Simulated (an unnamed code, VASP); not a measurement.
One calculation of TaSe2F, two programs

```
Ta Se F
1.0
     5.00162    0.00000    0.00000
     0.00000    5.00162    0.00000
     0.00000    0.00000    4.09847
Ta Se F
1 2 1
Direct
  0.50000 0.50000 0.00000
  0.00000 0.50000 0.00000
  0.50000 0.00000 0.00000
  0.50000 0.50000 0.50000
```

Alike in both runs: functional PBE; k mesh 4 × 4 × 4; occupations gaussian, width 0.1 eV; no spin polarisation.

The unnamed code relaxed the structure, and its values are those at the end. VASP's run is a single point on that final structure, the one shown.

|  | VASP | unnamed code |
| --- | --- | --- |
| version | VASP 6.6.1 | unnamed code |
| potentials or method | VASP PAW PBE potentials, release 64 (Ta_pv, Se, F) | scalar-relativistic, plane waves, PAW |
| plane-wave cutoff (eV) | 520 | 420 |
| valence electrons in the cell | 30 | 52 |

```csv
,VASP,unnamed code,unnamed code less VASP
gap on the k mesh at the Fermi level (eV),none,none,-
pressure (GPa),0.2,0.1,-0.11
```

A gap of «none» marks a metal or a gap that the smearing closes. VASP's potentials hold 30 valence electrons a cell and the unnamed code's 52, so a difference there can come from the potentials and not from the codes.

The k mesh is coarse, so the values compare programs but aren't converged. Spin-orbit coupling is off throughout.

How long it took:

- unnamed code: 34 s of wall time on 1 thread of an Arm Neoverse V2, started by `dft run input.yaml --threads 1 --pin off --max-ram 2048MiB --backend cpu --events-out ev --progress --plain --runs-dir out`.

Each run was timed once on a host shared with other jobs, which can slow it. The unnamed code's time covers its whole relaxation, of 10 steps. The unnamed code was a development build.
